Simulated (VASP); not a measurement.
# PtSO in VASP: settings compared

The runs below take PtSO through single point, with PBE, r2SCAN.

All numbers are computed with VASP 6.6.1; they aren't measurements. Logs are shortened: lines on timing, memory, paths and dates and some standing lists are left out, and cuts for length are marked.

### 1 The cell of the first run

The cell holds a slab with vacuum, 3 atoms: a = 3.343 Å, b = 3.343 Å, c = 29.108 Å, α = 90.00°, β = 90.00°, γ = 120.00°.

### 2 Single point, PBE

The input, INCAR:

```
SYSTEM = PtSO
PREC = Accurate ; ENCUT = 520
EDIFF = 1E-6 ; ISMEAR = 0
SIGMA = 0.01 ; LREAL = .False.
LASPH = .True. ; NELM = 100
ALGO = Normal ; ISIF = 2
LWAVE = .False. ; LCHARG = .True.
LDIPOL = .True. ; IDIPOL = 3
DIPOL = 0.5 0.5 0.309 ; GGA = PE
LELF = .True. ; LVHAR = .True.
LVACPOTAV = .True. ; NBANDS = 18
```

The input, KPOINTS:

```
Automatic mesh
0
Gamma
  12 12 1
  0 0 0
```

The input, POSCAR:

```
PtSO
1.0
    3.3428906256      0.0000000000      0.0000000000
   -1.6714453128      2.8950282039      0.0000000000
    0.0000000000      0.0000000000     29.1078253048
Pt O S
1 1 1
Direct
    0.0000000000      0.0000000000      0.3119030281
    0.3333333333      0.6666666667      0.3450423226
    0.6666666667      0.3333333333      0.2706402630
```

Potentials or basis: VASP PAW PBE potentials, release 64 (Pt, O, S).

Started as:

```bash
> cat potpaw_PBE.64/Pt/POTCAR potpaw_PBE.64/O/POTCAR potpaw_PBE.64/S/POTCAR > POTCAR
> mpirun -np 1 vasp_std > vasp.out
```

OUTCAR:

```text
SYSTEM = PtSO
   PREC = Accurate
   ENCUT = 520
   EDIFF = 1E-6
   ISMEAR = 0
   LREAL = .False.
   LASPH = .True.
   NELM = 100
   ISIF = 2
   GGA = PE

 ion  position               nearest neighbor table
   1  0.000  0.000  0.312-   2 2.16   2 2.16   2 2.16   3 2.27   3 2.27   3 2.27
   2  0.333  0.667  0.345-   1 2.16   1 2.16   1 2.16
   3  0.667  0.333  0.271-   1 2.27   1 2.27   1 2.27

  LATTYP: Found a hexagonal cell.
 ALAT       =     3.3428906256
 C/A-ratio  =     8.7073818934

  Lattice vectors:

 A1 = (   3.3428906256,   0.0000000000,   0.0000000000)
 A2 = (  -1.6714453128,   2.8950282039,   0.0000000000)
 A3 = (   0.0000000000,   0.0000000000,  29.1078253048)

Analysis of symmetry for initial positions (statically):
=====================================================================
 Subroutine PRICEL returns:
 Original cell was already a primitive cell.

 Routine SETGRP: Setting up the symmetry group for a
 hexagonal supercell.

 Subroutine GETGRP returns: Found  6 space group operations
 (whereof  6 operations were pure point group operations)
 out of a pool of 24 trial point group operations.

The static configuration has the point symmetry C_3v.

Analysis of symmetry for dynamics (positions and initial velocities):
=====================================================================
 Subroutine PRICEL returns:
 Original cell was already a primitive cell.

 Routine SETGRP: Setting up the symmetry group for a
 hexagonal supercell.

 Subroutine GETGRP returns: Found  6 space group operations
 (whereof  6 operations were pure point group operations)
 out of a pool of 24 trial point group operations.

The dynamic configuration has the point symmetry C_3v.

 Subroutine INISYM returns: Found  6 space group operations
 (whereof  6 operations are pure point group operations),
 and found     1 'primitive' translations

----------------------------------------------------------------------------------------

                                     Primitive cell

  volume of cell :     281.6986

  direct lattice vectors                    reciprocal lattice vectors
     3.342890626  0.000000000  0.000000000     0.299142303  0.172709889  0.000000000
    -1.671445313  2.895028204  0.000000000     0.000000000  0.345419778  0.000000000
     0.000000000  0.000000000 29.107825305     0.000000000  0.000000000  0.034355023

  length of vectors
     3.342890626  3.342890626 29.107825305     0.345419778  0.345419778  0.034355023

  position of ions in fractional coordinates (direct lattice)
     0.000000000  0.000000000  0.311903028
     0.333333333  0.666666667  0.345042323
     0.666666667  0.333333333  0.270640263

  ion indices of the primitive-cell ions
   primitive index   ion index
                 1           1
                 2           2
                 3           3

----------------------------------------------------------------------------------------

 KPOINTS: Automatic mesh

Automatic generation of k-mesh.
 Grid dimensions read from file:
 generate k-points for:   12   12    1

 Generating k-lattice:

  Cartesian coordinates                     Fractional coordinates (reciprocal lattice)
     0.024928525  0.014392491  0.000000000     0.083333333 -0.000000000  0.000000000
     0.000000000  0.028784982  0.000000000     0.000000000  0.083333333  0.000000000
     0.000000000  0.000000000  0.034355023     0.000000000  0.000000000  1.000000000

  Length of vectors
     0.028784982  0.028784982  0.034355023

  Shift w.r.t. Gamma in fractional coordinates (k-lattice)
     0.000000000  0.000000000  0.000000000

 Subroutine IBZKPT returns following result:
 ===========================================

 Found     19 irreducible k-points:

 Following reciprocal coordinates:
            Coordinates               Weight
  0.000000  0.000000  0.000000      1.000000
  0.083333  0.000000  0.000000      6.000000
  0.166667  0.000000  0.000000      6.000000
  0.250000  0.000000  0.000000      6.000000
  0.333333  0.000000  0.000000      6.000000
  0.416667  0.000000  0.000000      6.000000
[... 11 lines left out ...]
  0.333333  0.250000  0.000000     12.000000
  0.333333  0.333333  0.000000      2.000000
   k-points           NKPTS =     19   k-points in BZ     NKDIM =     19   number of bands    NBANDS=     18
   number of dos      NEDOS =    301   number of ions     NIONS =      3
   total plane-waves  NPLWV = 169344
   dimension x,y,z NGX =    28 NGY =   28 NGZ =  216
   dimension x,y,z NGXF=    56 NGYF=   56 NGZF=  432
   ions per type =               1   1   1
   NGX,Y,Z   is equivalent  to a cutoff of  13.92, 13.92, 12.34 a.u.
   NGXF,Y,Z  is equivalent  to a cutoff of  27.85, 27.85, 24.67 a.u.
 SYSTEM =  PtSO
   PREC   = accura    normal or accurate (medium, high low for compatibility)
   ISTART =      0    job   : 0-new  1-cont  2-samecut
   ICHARG =      2    charge: 1-file 2-atom 10-const
   ISPIN  =      1    spin polarized calculation?
   LNONCOLLINEAR =      F non collinear calculations
   LSORBIT =      F    spin-orbit coupling
   LASPH  =      T    aspherical Exc in radial PAW
   ENCUT  =  520.0 eV  38.22 Ry    6.18 a.u.   6.22  6.22 54.12*2*pi/ulx,y,z
   NELM   =    100;   NELMIN=  2; NELMDL= -5     # of ELM steps
   EDIFF  = 0.1E-05   stopping-criterion for ELM
   LREAL  =      F    real-space projection
   EDIFFG = 0.1E-04   stopping-criterion for IOM
   NSW    =      0    number of steps for IOM
   IBRION =     -1    ionic relax: 0-MD 1-quasi-New 2-CG
   NFREE  =      0    steps in history (QN), initial steepest desc. (CG)
   ISIF   =      2    stress and relaxation
   ISYM   =      2    0-nonsym 1-usesym 2-fastsym
   POTIM  = 0.5000    time-step for ionic-motion
   TEBEG  =    0.0;   TEEND  =   0.0 temperature during run
   PSTRESS=    0.0 pullay stress
   NELECT =      22.0000    total number of electrons
   NUPDOWN=      -1.0000    fix difference up-down
   EMIN   =  10.00;   EMAX   =-10.00  energy-range for DOS
   EFERMI =   0.00;   METHOD = LEGACY
   ISMEAR =     0;   SIGMA  =   0.01  broadening in eV -4-tet -1-fermi 0-gaus
   EFERMI_NEDOS =   21; number of points for ismear=-14 and -15
   IALGO  =     38    algorithm
   IMIX   =      4    mixing-type and parameters
     AMIX     =   0.40;   BMIX     =  1.00
     AMIX_MAG =   1.60;   BMIX_MAG =  1.00
  volume/ion in A,a.u.               =      93.90       633.67
  Fermi-wavevector in a.u.,A,eV,Ry     =   0.699768  1.322370  6.662438  0.489675
  Thomas-Fermi vector in A             =   1.783738
   LORBIT       =      0    0 simple, 1 ext, 2 COOP (PROOUT), +10 PAW based schemes
   GGA     = PE    functional components
   LHFCALC =     F    Hartree Fock is set to
   AEXX    =    0.0000 exact exchange contribution
   IVDW    =     0    specifies the selected vdW correction
   LEPSILON=     F    determine dielectric tensor
   LRPA    =     F    only Hartree local field effects (RPA)
 non-spin polarized calculation
 Gauss-broadening in eV      SIGMA  =   0.01
  energy-cutoff  :      520.00
  volume of cell :      281.70
 maximum number of plane-waves:      7645
 NGX is ok and might be reduce to    28
   NGX = 13   NGY = 13   NGZ =109

 number of electron      21.9999998 magnetization

 dipolmoment           0.000000      0.000000      0.117690 electrons x Angstroem

 Free energy of the ion-electron system (eV)
  ---------------------------------------------------
  ext. energy  EPLUGINS =         0.00000000
  ---------------------------------------------------
  free energy    TOTEN  =       -16.16990557 eV

  energy without entropy =      -16.16990557  energy(sigma->0) =      -16.16990557

 E-fermi :  -4.5464     XC(G=0):  -2.1161

 val. band max:       -4.6808852124   @ k =   0.1667   0.0000   0.0000
 cond. band min:      -3.3938754947   @ k =   0.3333   0.3333   0.0000
 fundamental gap:      1.2870097177
 Fermi energy:        -4.5464490487

 k-point     1 :       0.0000    0.0000    0.0000
  band No.  band energies     occupation
      1     -22.2258      2.00000
      2     -18.5870      2.00000
      3     -11.0273      2.00000
      4     -11.0273      2.00000
      5     -10.5222      2.00000
      6      -7.6902      2.00000
[... 10 lines left out ...]
     17       2.0863      0.00000
     18       2.7786      0.00000

 k-point     2 :       0.0833    0.0000    0.0000
  band No.  band energies     occupation
      1     -22.1818      2.00000
      2     -18.5755      2.00000
      3     -11.0503      2.00000
      4     -10.9589      2.00000
      5     -10.3728      2.00000
      6      -7.9147      2.00000
[... 10 lines left out ...]
     17       2.2195      0.00000
     18       2.9914      0.00000

 k-point     3 :       0.1667    0.0000    0.0000
  band No.  band energies     occupation
      1     -22.0660      2.00000
      2     -18.5273      2.00000
      3     -11.0228      2.00000
      4     -10.7739      2.00000
      5     -10.0657      2.00000
      6      -8.5001      2.00000
[... 10 lines left out ...]
     17       2.5709      0.00000
     18       3.3571      0.00000

 k-point     4 :       0.2500    0.0000    0.0000
  band No.  band energies     occupation
      1     -21.9214      2.00000
      2     -18.4135      2.00000
      3     -10.9281      2.00000
      4     -10.5396      2.00000
      5      -9.9362      2.00000
      6      -8.9432      2.00000
[... 10 lines left out ...]
     17       2.9645      0.00000
     18       3.3726      0.00000

 k-point     5 :       0.3333    0.0000    0.0000
  band No.  band energies     occupation
      1     -21.7963      2.00000
      2     -18.2282      2.00000
      3     -11.0986      2.00000
      4     -10.3594      2.00000
      5     -10.0239      2.00000
      6      -8.6822      2.00000
[... 10 lines left out ...]
     17       3.2641      0.00000
     18       3.8804      0.00000

 k-point     6 :       0.4167    0.0000    0.0000
  band No.  band energies     occupation
      1     -21.7193      2.00000
      2     -18.0321      2.00000
      3     -11.5657      2.00000
      4     -10.2845      2.00000
      5      -9.7175      2.00000
      6      -8.3193      2.00000
[... 10 lines left out ...]
     17       4.2601      0.00000
     18       4.9058      0.00000

 k-point     7 :       0.5000    0.0000    0.0000
  band No.  band energies     occupation
      1     -21.6945      2.00000
      2     -17.9441      2.00000
      3     -11.7768      2.00000
      4     -10.2706      2.00000
      5      -9.4888      2.00000
      6      -8.2343      2.00000
[... 10 lines left out ...]
     17       4.8397      0.00000
     18       5.5687      0.00000

 k-point     8 :       0.0833    0.0833    0.0000
  band No.  band energies     occupation
      1     -22.1019      2.00000
      2     -18.5455      2.00000
      3     -11.0410      2.00000
      4     -10.8298      2.00000
      5     -10.1507      2.00000
      6      -8.2394      2.00000
[... 10 lines left out ...]
     17       2.4630      0.00000
     18       3.2404      0.00000
[... 124 lines left out ...]
     17       4.0288      0.00000
     18       4.2428      0.00000

 k-point    15 :       0.3333    0.1667    0.0000
  band No.  band energies     occupation
      1     -21.6919      2.00000
      2     -17.9659      2.00000
      3     -11.3358      2.00000
      4     -10.2714      2.00000
      5      -9.6025      2.00000
      6      -8.8342      2.00000
[... 10 lines left out ...]
     17       4.6358      0.00000
     18       5.1510      0.00000

 k-point    16 :       0.4167    0.1667    0.0000
  band No.  band energies     occupation
      1     -21.6714      2.00000
      2     -17.8869      2.00000
      3     -11.4890      2.00000
      4     -10.3062      2.00000
      5      -9.4073      2.00000
      6      -8.6009      2.00000
[... 10 lines left out ...]
     17       5.1884      0.00000
     18       5.5443      0.00000

 k-point    17 :       0.2500    0.2500    0.0000
  band No.  band energies     occupation
      1     -21.6911      2.00000
      2     -17.9730      2.00000
      3     -11.1355      2.00000
      4     -10.1721      2.00000
      5      -9.7897      2.00000
      6      -9.1189      2.00000
[... 10 lines left out ...]
     17       4.6622      0.00000
     18       4.9732      0.00000

 k-point    18 :       0.3333    0.2500    0.0000
  band No.  band energies     occupation
      1     -21.6586      2.00000
      2     -17.8526      2.00000
      3     -11.1996      2.00000
      4     -10.3370      2.00000
      5      -9.6351      2.00000
      6      -8.8213      2.00000
[... 10 lines left out ...]
     17       5.2090      0.00000
     18       5.7055      0.00000

 k-point    19 :       0.3333    0.3333    0.0000
  band No.  band energies     occupation
      1     -21.6471      2.00000
      2     -17.8087      2.00000
      3     -11.0465      2.00000
      4     -10.4634      2.00000
      5      -9.7315      2.00000
      6      -8.6773      2.00000
[... 10 lines left out ...]
     17       5.4542      0.00000
     18       6.5621      0.00000

------------------------ aborting loop because EDIFF is reached ----------------------------------------

  FORCE on cell =-STRESS in cart. coord.  units (eV):
  Direction    XX          YY          ZZ          XY          YZ          ZX
  --------------------------------------------------------------------------------------
  -------------------------------------------------------------------------------------
  Total        1.3117234      1.3117234      0.4787495      0.0000000      0.0000000      0.0000000
  in kB        7.4605035      7.4605035      2.7229155      0.0000000      0.0000000      0.0000000
  external PRESSURE =       5.8813075 kB  Pullay stress =       0.0000000 kB

 VOLUME and BASIS-vectors are now :
 -----------------------------------------------------------------------------
  energy-cutoff  :      520.00
  volume of cell :      281.70
      direct lattice vectors                 reciprocal lattice vectors
     3.342890626  0.000000000  0.000000000     0.299142303  0.172709889  0.000000000
    -1.671445313  2.895028204  0.000000000     0.000000000  0.345419778  0.000000000
     0.000000000  0.000000000 29.107825305     0.000000000  0.000000000  0.034355023

 POSITION                                       TOTAL-FORCE (eV/Angst)
 -----------------------------------------------------------------------------------
      0.00000      0.00000      9.07882         0.000000     -0.000000     -0.125282
     -0.00000      1.93002     10.04343        -0.000000      0.000000      0.308258
      1.67145      0.96501      7.87775         0.000000      0.000000     -0.182976
 -----------------------------------------------------------------------------------
    total drift:                               -0.000000     -0.000000     -0.000141

  FREE ENERGIE OF THE ION-ELECTRON SYSTEM (eV)
  ---------------------------------------------------
  free  energy   TOTEN  =       -16.1699055712 eV

  energy  without entropy=      -16.1699055712  energy(sigma->0) =      -16.16990557

 vacuum level on the upper side and lower side of the slab         3.050         0.849
```

Wall time 4.3 min (1 thread of AMD EPYC 7R13, shared host); peak memory 0.44 GiB.

What came out:

```
Free energy            : -16.1699 eV
Largest force          : 0.308 eV/Å
Band gap on the k mesh : 1.29 eV (least direct gap 1.63 eV)
```

Forces on the atoms (eV/Å):
```
Pt   0.000  0.000 -0.125
O    0.000  0.000  0.308
S    0.000  0.000 -0.183
```

Caveat: spin-orbit coupling is left out, which moves the levels of the heavy elements.

### 3 Single point, r2SCAN

POSCAR is that of step 2.

The input, INCAR.step1:

```
SYSTEM = PtSO
PREC = Accurate
ENCUT = 520
ISMEAR = 0
SIGMA = 0.01
LREAL = .False.
LASPH = .True.
NELM = 100
LDIPOL = .True.
IDIPOL = 3
DIPOL = 0.5 0.5 0.309
NBANDS = 18
GGA = PE
ALGO = Normal
EDIFF = 1E-4
LWAVE = .True.
LCHARG = .False.
```

The input, INCAR.step2:

```
SYSTEM = PtSO
PREC = Accurate
ENCUT = 520
EDIFF = 1E-6
ISMEAR = 0
SIGMA = 0.01
LREAL = .False.
LASPH = .True.
NELM = 100
ALGO = Normal
ISIF = 2
LWAVE = .False.
LCHARG = .False.
LDIPOL = .True.
IDIPOL = 3
DIPOL = 0.5 0.5 0.309
METAGGA = R2SCAN
LMIXTAU = .True.
NBANDS = 18
ISTART = 1
```

The input, KPOINTS:

```
regular mesh
0
Gamma
  12 12 1
  0 0 0
```

Potentials or basis: VASP PAW PBE potentials, release 64 (Pt, O, S).

Started as:

```bash
> cat potpaw_PBE.64/Pt/POTCAR potpaw_PBE.64/O/POTCAR potpaw_PBE.64/S/POTCAR > POTCAR
> cp INCAR.step1 INCAR
> mpirun -np 1 vasp_std > vasp.out
> cp INCAR.step2 INCAR
> mpirun -np 1 vasp_std > vasp.out
```

It took 11 min on 1 thread of AMD EPYC 7R13, shared host; peak memory 0.49 GiB.

It converged, with:

- Free energy: -66.6081 eV
- Largest force: 0.063 eV/Å
- Band gap on the k mesh: 1.50 eV (least direct gap 1.88 eV)

Forces on the atoms (eV/Å):
```
Pt   0.000  0.000 -0.052
O    0.000  0.000  0.063
S    0.000  0.000 -0.011
```

Levels at points of the mesh, in eV from the valence-band top:
| k point | band 8 | band 9 | band 10 | band 11 | band 12 | band 13 | band 14 | band 15 |
| --- | --- | --- | --- | --- | --- | --- | --- | --- |
| (0.00, 0.00, 0.00) | -1.61 | -1.05 | -1.05 | -0.36 | 3.60 | 3.60 | 5.34 | 6.05 |
| (0.50, 0.00, 0.00) | -2.53 | -2.14 | -1.83 | -1.15 | 2.66 | 3.26 | 6.42 | 7.92 |

Caveat: the PAW data sets were made with another functional, which shifts forces and pressure a little; spin-orbit coupling is left out, which moves the levels of the heavy elements.
